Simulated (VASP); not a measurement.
# Y7SnTe12 (a cell with a defect) in VASP: electric field gradients with PBE

Aim: the electric field gradients of Y7SnTe12 (a cell with a defect) with PBE.

Everything below comes from runs of VASP 6.6.1. Logs are shortened: lines on timing, memory, paths and dates and some standing lists are left out, and cuts for length are marked.

## (1) The cell of the first run

The cell holds a defect, 20 atoms: a = 14.482 Å, b = 13.813 Å, c = 7.569 Å, α = 79.43°, β = 69.65°, γ = 30.92°.

## (2) Electric field gradients, PBE

File INCAR:

```
SYSTEM = Y7SnTe12
PREC = Accurate
ENCUT = 520
EDIFF = 1E-8
ISMEAR = -1
SIGMA = 0.01
LREAL = Auto
LASPH = .TRUE.
NELM = 100
ALGO = Normal
ISIF = 2
LWAVE = .FALSE.
LCHARG = .FALSE.
GGA = PE
LEFG = .TRUE.
NELECT = 162.0
NBANDS = 98
```

File KPOINTS:

```
regular mesh
0
G
  3 3 3
  0 0 0
```

File POSCAR:

```
Y7SnTe12
1.0
    0.0000000000      6.1734137800     13.1000726700
    4.3788416300      0.0000000000     13.1000726700
    4.3788416300      6.1734137800      0.0000000000
Sn Y Te
1 7 12
Direct
    0.3331112800      0.3331112800      0.1668887200
    0.1668887200      0.1668887200      0.3331112800
    0.9168887200      0.9168887200      0.0831112800
    0.0831112800      0.0831112800      0.9168887200
    0.9990954400      0.9990954400      0.5009045600
    0.5009045600      0.5009045600      0.9990954400
    0.2509045600      0.2509045600      0.7490954400
    0.7490954400      0.7490954400      0.2509045600
    0.0005929500      0.4994070500      0.4994070500
    0.4994070500      0.0005929500      0.0005929500
    0.2494070500      0.7505929500      0.7505929500
    0.7505929500      0.2494070500      0.2494070500
    0.6655407400      0.1693723600      0.8360495600
    0.8360495600      0.3290373400      0.6655407400
    0.3290373400      0.8360495600      0.1693723600
    0.1693723600      0.6655407400      0.3290373400
    0.5844592600      0.0806276400      0.4139504400
    0.4139504400      0.9209626600      0.5844592600
    0.9209626600      0.4139504400      0.0806276400
    0.0806276400      0.5844592600      0.9209626600
```

Potentials or basis: VASP PAW PBE potentials, release 64 (Sn_d, Y_sv, Te).

Command:

```
$ cat potpaw_PBE.64/Sn_d/POTCAR potpaw_PBE.64/Y_sv/POTCAR potpaw_PBE.64/Te/POTCAR > POTCAR
$ mpirun -np 1 vasp_std > vasp.out
```

OUTCAR:

```text
SYSTEM = Y7SnTe12
   PREC = Accurate
   ENCUT = 520
   EDIFF = 1E-8
   ISMEAR = -1
   LREAL = Auto
   LASPH = .TRUE.
   NELM = 100
   ISIF = 2
   GGA = PE
   NELECT = 162.0

 ion  position               nearest neighbor table
   1  0.333  0.333  0.167-  20 3.08  17 3.08   9 3.08  10 3.08  16 3.09  13 3.09
   2  0.167  0.167  0.333-  19 3.08  18 3.08   9 3.08  10 3.08  14 3.09  15 3.09   8 4.35   8 4.35

   3  0.917  0.917  0.083-  16 3.08  13 3.08  11 3.08  12 3.08  20 3.09  17 3.09   5 4.35   5 4.35
                             4 4.36
   4  0.083  0.083  0.917-  15 3.08  14 3.08  11 3.08  12 3.08  18 3.09  19 3.09   6 4.35   6 4.35
                             3 4.36
   5  0.999  0.999  0.501-  14 3.08  15 3.08  13 3.08  16 3.08  11 3.09  12 3.09   3 4.35   3 4.35

   6  0.501  0.501  0.999-  16 3.08  13 3.08  15 3.08  14 3.08  11 3.09  12 3.09   4 4.35   4 4.35

   7  0.251  0.251  0.749-  18 3.08  19 3.08  17 3.08  20 3.08   9 3.09  10 3.09
   8  0.749  0.749  0.251-  20 3.08  17 3.08  19 3.08  18 3.08   9 3.09  10 3.09   2 4.35   2 4.35

   9  0.001  0.499  0.499-   1 3.08   2 3.08   7 3.09   8 3.09
  10  0.499  0.001  0.001-   1 3.08   2 3.08   7 3.09   8 3.09
  11  0.249  0.751  0.751-   3 3.08   4 3.08   5 3.09   6 3.09
  12  0.751  0.249  0.249-   3 3.08   4 3.08   5 3.09   6 3.09
  13  0.666  0.169  0.836-   3 3.08   6 3.08   5 3.08   1 3.09
  14  0.836  0.329  0.666-   4 3.08   5 3.08   6 3.08   2 3.09
  15  0.329  0.836  0.169-   4 3.08   5 3.08   6 3.08   2 3.09
  16  0.169  0.666  0.329-   3 3.08   6 3.08   5 3.08   1 3.09
  17  0.584  0.081  0.414-   1 3.08   8 3.08   7 3.08   3 3.09
  18  0.414  0.921  0.584-   2 3.08   7 3.08   8 3.08   4 3.09
  19  0.921  0.414  0.081-   2 3.08   7 3.08   8 3.08   4 3.09
  20  0.081  0.584  0.921-   1 3.08   8 3.08   7 3.08   3 3.09

  LATTYP: Found a face centered orthorhombic cell.
 ALAT       =     8.7576832600
 B/A-ratio  =     1.4098280554
 C/A-ratio  =     2.9916753737

  Lattice vectors:

 A1 = (   0.0000000000,   6.1734137800,  13.1000726700)
 A2 = (   4.3788416300,   0.0000000000,  13.1000726700)
 A3 = (   4.3788416300,   6.1734137800,   0.0000000000)

Analysis of symmetry for initial positions (statically):
=====================================================================
 Subroutine PRICEL returns:
 Original cell was already a primitive cell.

 Routine SETGRP: Setting up the symmetry group for a
 face centered orthorhombic supercell.

 Subroutine GETGRP returns: Found  2 space group operations
 (whereof  2 operations were pure point group operations)
 out of a pool of  8 trial point group operations.

The static configuration has the point symmetry C_2 .

Analysis of symmetry for dynamics (positions and initial velocities):
=====================================================================
 Subroutine PRICEL returns:
 Original cell was already a primitive cell.

 Routine SETGRP: Setting up the symmetry group for a
 face centered orthorhombic supercell.

 Subroutine GETGRP returns: Found  2 space group operations
 (whereof  2 operations were pure point group operations)
 out of a pool of  8 trial point group operations.

The dynamic configuration has the point symmetry C_2 .

 Subroutine INISYM returns: Found  2 space group operations
 (whereof  2 operations are pure point group operations),
 and found     1 'primitive' translations

----------------------------------------------------------------------------------------

                                     Primitive cell

  volume of cell :     708.2528

  direct lattice vectors                    reciprocal lattice vectors
     0.000000000  6.173413780 13.100072670    -0.114185450  0.080992465  0.038167727
     4.378841630  0.000000000 13.100072670     0.114185450 -0.080992465  0.038167727
     4.378841630  6.173413780  0.000000000     0.114185450  0.080992465 -0.038167727

  length of vectors
    14.481814170 13.812536262  7.568704758     0.145102969  0.145102969  0.145102969

  position of ions in fractional coordinates (direct lattice)
     0.333111280  0.333111280  0.166888720
[... 106 lines left out ...]
   ISYM   =      2    0-nonsym 1-usesym 2-fastsym
   POTIM  = 0.5000    time-step for ionic-motion
   TEBEG  =    0.0;   TEEND  =   0.0 temperature during run
   PSTRESS=    0.0 pullay stress
   NELECT =     162.0000    total number of electrons
   NUPDOWN=      -1.0000    fix difference up-down
   EMIN   =  10.00;   EMAX   =-10.00  energy-range for DOS
   EFERMI =   0.00;   METHOD = LEGACY
   ISMEAR =    -1;   SIGMA  =   0.01  broadening in eV -4-tet -1-fermi 0-gaus
   EFERMI_NEDOS =   21; number of points for ismear=-14 and -15
   IALGO  =     38    algorithm
   IMIX   =      4    mixing-type and parameters
     AMIX     =   0.40;   BMIX     =  1.00
     AMIX_MAG =   1.60;   BMIX_MAG =  1.00
  volume/ion in A,a.u.               =      35.41       238.98
  Fermi-wavevector in a.u.,A,eV,Ry     =   1.001191  1.891977 13.638262  1.002384
  Thomas-Fermi vector in A             =   2.133597
   LORBIT       =      0    0 simple, 1 ext, 2 COOP (PROOUT), +10 PAW based schemes
   GGA     = PE    functional components
   LHFCALC =     F    Hartree Fock is set to
   AEXX    =    0.0000 exact exchange contribution
   IVDW    =     0    specifies the selected vdW correction
   LEPSILON=     F    determine dielectric tensor
   LRPA    =     F    only Hartree local field effects (RPA)
 non-spin polarized calculation
  energy-cutoff  :      520.00
  volume of cell :      708.25
 maximum number of plane-waves:     19108
   NGX = 53   NGY = 51   NGZ = 29

 number of electron     162.0000000 magnetization

 Free energy of the ion-electron system (eV)
  ---------------------------------------------------
  ext. energy  EPLUGINS =         0.00000000
  ---------------------------------------------------
  free energy    TOTEN  =      -115.41811796 eV

  energy without entropy =     -115.41325258  energy(sigma->0) =     -115.41568527

 E-fermi :   3.5440     XC(G=0):  -8.7198

 val. band max:        3.5273046413   @ k =  -0.3333   0.3333   0.3333
 cond. band min:       3.5540494756   @ k =   0.3333   0.3333   0.0000
 fundamental gap:      0.0267448343
 Fermi energy:         3.5440088941

 k-point     1 :       0.0000    0.0000    0.0000
  band No.  band energies     occupation
      1     -39.2362      2.00000
      2     -39.2132      2.00000
      3     -39.1252      2.00000
      4     -39.1189      2.00000
      5     -39.0435      2.00000
      6     -39.0087      2.00000
[... 949 lines left out ...]
     92       6.3879      0.00000
     93       6.4705      0.00000
 [bands above 93 left out]

------------------------ aborting loop because EDIFF is reached ----------------------------------------

  FORCE on cell =-STRESS in cart. coord.  units (eV):
  Direction    XX          YY          ZZ          XY          YZ          ZX
  --------------------------------------------------------------------------------------
  -------------------------------------------------------------------------------------
  Total       -7.8262027     -9.3710951     -7.4374821     -0.1091179      0.0000000      0.0000000
  in kB      -17.7040794    -21.1988647    -16.8247333     -0.2468416      0.0000000      0.0000000
  external PRESSURE =     -18.5758925 kB  Pullay stress =       0.0000000 kB

 VOLUME and BASIS-vectors are now :
 -----------------------------------------------------------------------------
  energy-cutoff  :      520.00
  volume of cell :      708.25
      direct lattice vectors                 reciprocal lattice vectors
     0.000000000  6.173413780 13.100072670    -0.114185450  0.080992465  0.038167727
     4.378841630  0.000000000 13.100072670     0.114185450 -0.080992465  0.038167727
     4.378841630  6.173413780  0.000000000     0.114185450  0.080992465 -0.038167727

 POSITION                                       TOTAL-FORCE (eV/Angst)
 -----------------------------------------------------------------------------------
      2.18942      3.08671      8.72756         0.000000      0.000000     -0.458978
      2.18942      3.08671      4.37251         0.000000      0.000000     -0.150945
      4.37884      6.17341     24.02262         0.000000      0.000000      0.192116
      4.37884      6.17341      2.17753        -0.000000      0.000000     -0.029680
      6.56826      9.26012     26.17645         0.000000      0.000000      0.051703
      6.56826      9.26012     13.12377         0.000000      0.000000      0.017818
[... 12 lines left out ...]
      2.16568      6.18323     17.48746         0.041637     -0.072446     -0.000323
      6.59200      6.18323      8.71269        -0.056529      0.127219      0.119201
 -----------------------------------------------------------------------------------
    total drift:                                0.000034      0.000026     -0.000151

  FREE ENERGIE OF THE ION-ELECTRON SYSTEM (eV)
  ---------------------------------------------------
  free  energy   TOTEN  =      -115.4181179628 eV

  energy  without entropy=     -115.4132525782  energy(sigma->0) =     -115.41568527

 Electric field gradients (V/A^2)
---------------------------------------------------------------------
 ion       V_xx      V_yy      V_zz      V_xy      V_xz      V_yz
---------------------------------------------------------------------
   1       0.943   -28.169    27.226    -6.931     0.000     0.000
   2       9.157   -18.177     9.021     1.211    -0.000     0.000
   3       7.748   -20.012    12.264     0.541    -0.000     0.000
   4       6.545   -17.759    11.214     1.218    -0.000     0.000
   5      -4.209     8.027    -3.818     2.125    -0.000     0.000
   6      -5.842    15.197    -9.354    -3.681    -0.000     0.000
[... 12 lines left out ...]
  19      10.141    -2.495    -7.646     0.030    21.199    -1.234
  20    -133.176   283.781  -150.605   -22.184    23.796    48.634
---------------------------------------------------------------------

 Electric field gradients after diagonalization (V/A^2)
 (convention: |V_zz| > |V_xx| > |V_yy|)
----------------------------------------------------------------------
 ion       V_xx      V_yy      V_zz     asymmetry (V_yy - V_xx)/ V_zz
----------------------------------------------------------------------
   1      27.226     2.508   -29.735       0.831
   2       9.210     9.021   -18.231       0.010
   3      12.264     7.758   -20.022       0.225
   4      11.214     6.606   -17.820       0.259
   5      -4.568    -3.818     8.386       0.089
   6      -9.354    -6.468    15.822       0.182
[... 12 lines left out ...]
  19     -21.799    -2.455    24.253       0.798
  20    -173.300  -116.755   290.055       0.195
----------------------------------------------------------------------

           NMR quadrupolar parameters

 Cq : quadrupolar parameter    Cq=e*Q*V_zz/h
 eta: asymmetry parameters     (V_yy - V_xx)/ V_zz
 Q  : nuclear electric quadrupole moment in mb (millibarn)
----------------------------------------------------------------------
 ion       Cq(MHz)       eta       Q (mb)
----------------------------------------------------------------------
   1      -0.072       0.831       1.000
   2      -0.044       0.010       1.000
   3      -0.048       0.225       1.000
   4      -0.043       0.259       1.000
   5       0.020       0.089       1.000
   6       0.038       0.182       1.000
[... 12 lines left out ...]
  19       0.059       0.798       1.000
  20       0.701       0.195       1.000
----------------------------------------------------------------------
```

Wall time 70 min (1 thread of Intel Xeon Platinum 8259CL at 2.50GHz (Skylake/Cascade Lake), shared host); peak memory 1.4 GiB.

Results:

```yaml
Free_energy: -115.4181 eV
Largest_force: 0.459 eV/Å
Largest_electric_field_gradient_by_atom: Sn -29.7; Y -18.2, -20.0, -17.8, +8.4, +15.8, +18.7, +17.9; Te +215.6, +41.2, +197.4, -28.5, +290.1, +24.3 (each value once) V/Å²
```

Forces in eV/Å, atoms in the order of the input:
```
Sn   0.000  0.000 -0.459
Y    0.000  0.000 -0.151
Y    0.000  0.000  0.192
Y    0.000  0.000 -0.030
Y    0.000  0.000  0.052
Y    0.000  0.000  0.018
Y    0.000  0.000 -0.182
Y    0.000  0.000 -0.206
Te   0.021 -0.029  0.220
Te  -0.021  0.029  0.220
Te  -0.085 -0.017  0.000
Te   0.085  0.017  0.000
Te   0.013 -0.018 -0.021
Te   0.010 -0.074  0.065
Te  -0.010  0.074  0.065
Te  -0.013  0.018 -0.021
Te   0.057 -0.127  0.119
Te  -0.042  0.072  0.000
Te   0.042 -0.072  0.000
Te  -0.057  0.127  0.119
```

Electric field gradients, principal values (V/Å²):
| atom | least | middle | greatest (by size) |
| --- | --- | --- | --- |
| 1 Sn | 2.508 | 27.226 | -29.735 |
| 2 Y | 9.021 | 9.210 | -18.231 |
| 3 Y | 7.758 | 12.264 | -20.022 |
| 4 Y | 6.606 | 11.214 | -17.820 |
| 5 Y | -3.818 | -4.568 | 8.386 |
| 6 Y | -6.468 | -9.354 | 15.822 |
| 7 Y | -8.729 | -9.956 | 18.685 |
| 8 Y | -7.844 | -10.081 | 17.925 |
| 9 Te | -94.428 | -121.157 | 215.585 |
| 10 Te | -94.428 | -121.157 | 215.585 |
| 11 Te | -13.343 | -27.862 | 41.204 |
| 12 Te | -13.343 | -27.862 | 41.204 |
| 13 Te | -85.140 | -112.299 | 197.439 |
| 14 Te | 7.476 | 21.026 | -28.502 |
| 15 Te | 7.477 | 21.026 | -28.502 |
| 16 Te | -85.140 | -112.299 | 197.439 |
| 17 Te | -116.755 | -173.300 | 290.055 |
| 18 Te | -2.455 | -21.799 | 24.254 |
| 19 Te | -2.455 | -21.799 | 24.253 |
| 20 Te | -116.755 | -173.300 | 290.055 |

Caveat: the cell carries a net charge on a neutralising background, which shifts energy and pressure; the cell is charged against a uniform background, so pressure and absolute levels hang on convention; without QUAD_EFG the Cq values of the log hold for a quadrupole moment of 1 mb, not for the nuclei; spin-orbit coupling is left out, which moves the levels of the heavy elements.
